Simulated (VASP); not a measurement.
# In (P6_3/mmc) in VASP: notebook, part 2 of 2

VASP 6.6.1.

**4. Elastic constants, PBE**

The input, INCAR:

```
SYSTEM = In
PREC = Accurate
ENCUT = 600
EDIFF = 1E-8
ISMEAR = -1
SIGMA = 0.05
LREAL = .FALSE.
LASPH = .TRUE.
NELM = 100
ALGO = Fast
ISIF = 3
LWAVE = .FALSE.
LCHARG = .FALSE.
GGA = PE
IBRION = 6
NFREE = 2
POTIM = 0.015
NSW = 1
```

The input, KPOINTS:

```
regular mesh
0
G
  7 7 4
  0 0 0
```

The input, POSCAR:

```
In
1.0
    3.3354847820      0.0000000000      0.0000000000
   -1.6677423910      2.8886145552      0.0000000000
    0.0000000000      0.0000000000      5.5091429200
In
2
Direct
    0.6666666667      0.3333333333      0.7500000000
    0.3333333333      0.6666666667      0.2500000000
```

Potentials or basis: VASP PAW PBE potentials, release 64 (In_d).

Launch:

```bash
$ cat potpaw_PBE.64/In_d/POTCAR > POTCAR
$ mpirun -np 1 vasp_std > vasp.out
```

OUTCAR:

```text
SYSTEM = In
   PREC = Accurate
   ENCUT = 600
   EDIFF = 1E-8
   ISMEAR = -1
   LREAL = .FALSE.
   LASPH = .TRUE.
   NELM = 100
   ISIF = 3
   GGA = PE
   IBRION = 6
   NFREE = 2
   POTIM = 0.015
   NSW = 1

 ion  position               nearest neighbor table
   1  0.667  0.333  0.750-   2 3.36   2 3.36   2 3.36   2 3.36   2 3.36   2 3.36
   2  0.333  0.667  0.250-   1 3.36   1 3.36   1 3.36   1 3.36   1 3.36   1 3.36

  LATTYP: Found a hexagonal cell.
 ALAT       =     3.3354847820
 C/A-ratio  =     1.6516768266

  Lattice vectors:

 A1 = (   3.3354847820,   0.0000000000,   0.0000000000)
 A2 = (  -1.6677423910,   2.8886145552,   0.0000000000)
 A3 = (   0.0000000000,   0.0000000000,   5.5091429200)

Analysis of symmetry for initial positions (statically):
=====================================================================
 Subroutine PRICEL returns:
 Original cell was already a primitive cell.

 Routine SETGRP: Setting up the symmetry group for a
 hexagonal supercell.

 Subroutine GETGRP returns: Found 24 space group operations
 (whereof 12 operations were pure point group operations)
 out of a pool of 24 trial point group operations.

The static configuration has the point symmetry D_3d.
 The point group associated with its full space group is D_6h.

Analysis of symmetry for dynamics (positions and initial velocities):
[... 872 lines left out ...]
  energy  without entropy=       -5.0877898135  energy(sigma->0) =       -5.09102116

 INTERNAL STRAIN TENSORS FROM STRAINED CELLS
 ============================================

 INTERNAL STRAIN TENSOR FOR ION    1 for displacements in x,y,z  (eV/Angst):
          X           Y           Z          XY          YZ          ZX
  --------------------------------------------------------------------------------
  x     0.00000     0.00000    -0.00000     0.46838     0.00000    -0.00000
  y     0.43928    -0.46202     0.00000    -0.00001    -0.00001    -0.00005
  z     0.00000     0.00000     0.00000    -0.00000    -0.07889    -0.00000

 INTERNAL STRAIN TENSORS FROM DISPLACED ATOMS
 ============================================

 INTERNAL STRAIN TENSOR FOR ION    1 for displacements in x,y,z  (eV/Angst):
          X           Y           Z          XY          YZ          ZX
  --------------------------------------------------------------------------------
  x     0.00000     0.00000     0.00000     0.47813     0.00000     0.00000
  y     0.47813    -0.47813     0.00000     0.00000     0.00000     0.00000
  z     0.00000     0.00000     0.00000     0.00000     0.00000     0.00000

 INTERNAL STRAIN TENSOR FOR ION    2 for displacements in x,y,z  (eV/Angst):
          X           Y           Z          XY          YZ          ZX
  --------------------------------------------------------------------------------
  x     0.00000     0.00000     0.00000    -0.47813     0.00000     0.00000
  y    -0.47813     0.47813     0.00000     0.00000     0.00000     0.00000
  z    -0.00000    -0.00000     0.00000     0.00000     0.00000     0.00000

 Eigenvectors and eigenvalues of the dynamical matrix
 ----------------------------------------------------

   1 f  =    3.507820 THz    22.040281 2PiTHz  117.008267 cm-1    14.507170 meV
             X         Y         Z           dx          dy          dz
      1.667742  0.962872  4.131857     0.000000    0.000000    0.707107
     -0.000000  1.925743  1.377286    -0.000000    0.000000   -0.707107
[... 11 lines left out ...]
   4 f  =    0.000000 THz     0.000000 2PiTHz    0.000000 cm-1     0.000000 meV
             X         Y         Z           dx          dy          dz
      1.667742  0.962872  4.131857     0.000000    0.000000    0.707107
     -0.000000  1.925743  1.377286    -0.000000    0.000000    0.707107

   5 f/i=    0.000000 THz     0.000000 2PiTHz    0.000000 cm-1     0.000000 meV
             X         Y         Z           dx          dy          dz
      1.667742  0.962872  4.131857    -0.707107    0.000000    0.000000
     -0.000000  1.925743  1.377286    -0.707107   -0.000000    0.000000

   6 f/i=    0.000000 THz     0.000000 2PiTHz    0.000000 cm-1     0.000000 meV
             X         Y         Z           dx          dy          dz
      1.667742  0.962872  4.131857    -0.000000   -0.707107    0.000000
     -0.000000  1.925743  1.377286    -0.000000   -0.707107    0.000000

--------------------------------------------------------------------------------------------------------

 ELASTIC MODULI CONTR FROM IONIC RELAXATION (kBar)
 Direction    XX          YY          ZZ          XY          YZ          ZX
 --------------------------------------------------------------------------------
 XX         -24.9193     24.9193      0.0000      0.0000      0.0000      0.0000
 YY          24.9193    -24.9193      0.0000     -0.0000      0.0000      0.0000
 ZZ           0.0000      0.0000      0.0000      0.0000      0.0000      0.0000
 XY           0.0000     -0.0000      0.0000    -24.9193      0.0000      0.0000
 YZ           0.0000      0.0000      0.0000      0.0000      0.0000      0.0000
 ZX           0.0000      0.0000      0.0000      0.0000      0.0000      0.0000
 --------------------------------------------------------------------------------

 TOTAL ELASTIC MODULI (kBar)
 Direction    XX          YY          ZZ          XY          YZ          ZX
 --------------------------------------------------------------------------------
 XX         824.0543    469.9877    -43.0777      0.0000      0.0000     -0.0000
 YY         469.9877    824.0543    -43.0777     -0.0000      0.0000      0.0000
 ZZ         -43.0777    -43.0777   1147.9086      0.0000     -0.0000      0.0000
 XY           0.0000     -0.0000      0.0000    177.0333      0.0000     -0.0000
 YZ          -0.0000      0.0000     -0.0000      0.0000    -28.1909      0.0000
 ZX          -0.0000      0.0000      0.0000     -0.0000      0.0000    -28.1909
 --------------------------------------------------------------------------------
```

OSZICAR:

```text
N       E                     dE             d eps       ncg     rms          rms(c)
DAV:   1     0.201079655954E+03    0.20108E+03   -0.14914E+04   816   0.235E+03
DAV:   2     0.700128020270E+01   -0.19408E+03   -0.19234E+03   816   0.405E+02
DAV:   3    -0.484762534901E+01   -0.11849E+02   -0.11724E+02  1022   0.121E+02
[... 315 lines left out ...]
RMM:   9    -0.509425212814E+01   -0.16752E-06   -0.15964E-06  1374   0.109E-02    0.662E-02
RMM:  10    -0.509425209588E+01    0.32261E-07   -0.51996E-07  1047   0.840E-03    0.478E-02
RMM:  11    -0.509425238772E+01   -0.29184E-06   -0.16132E-06  1200   0.135E-02    0.139E-02
RMM:  12    -0.509425250089E+01   -0.11317E-06   -0.38467E-07  1086   0.519E-03    0.645E-03
RMM:  13    -0.509425250970E+01   -0.88166E-08   -0.62285E-08   823   0.288E-03
  17 F= -.50942525E+01 E0= -.50910212E+01  d E =-.646270E-02
```

It took 18 min on 1 thread of AMD EPYC 7R43 (Zen 3), shared host; peak memory 0.25 GiB.

Results:

| Property | Result |
| --- | --- |
| Voigt bulk modulus | 41 GPa |
| Highest phonon frequency at Γ | 117 cm⁻¹ |

Phonon frequencies in cm⁻¹ (negative: imaginary):
```
              q point      frequencies
(0.000, 0.000, 0.000)  0 0 0 36 36 117
```

Elastic tensor in Voigt notation (GPa, in the Cartesian axes of the cell as first typed):
```
 84  49  -3   0   0   0
 49  84  -3   0   0   0
 -3  -3 115   0   0   0
  0   0   0  -3   0   0
  0   0   0   0  -3   0
  0   0   0   0   0  18
```

Clamped-ion elastic tensor (GPa):
```
 86  46  -3   0   0   0
 46  86  -3   0   0   0
 -3  -3 115   0   0   0
  0   0   0  -3   0   0
  0   0   0   0  -3   0
  0   0   0   0   0  20
```

Note on the elastic constants: the pressures along x, y and z are 1.5, 1.5 and 0.42 GPa, from the first "in kB" line of OUTCAR. VASP's IBRION = 6 tables leave the pressure out of the nine constants of the upper-left block (C11, C12, …, C33). This is a convention, and it matters only for a stressed cell: the moduli and the test of stability need the slopes of stress against strain, which include it. So each of those nine had the mean of the pressures along its two axes added, and the others, such as C44, are unchanged. For a stress that isn't hydrostatic this is approximate, and the constants may still be off by about 1.1 GPa. That makes C11 84 GPa in place of 82, and the Voigt bulk modulus 41 GPa in place of 40. The table in the OUTCAR excerpt is as VASP printed it.

Caveat: the cell is under stress, which shifts elastic constants; the elastic tensor has a negative eigenvalue, so either the cell is unstable as it stands or the mesh is too thin; spin-orbit coupling is left out, which moves the levels of the heavy elements.
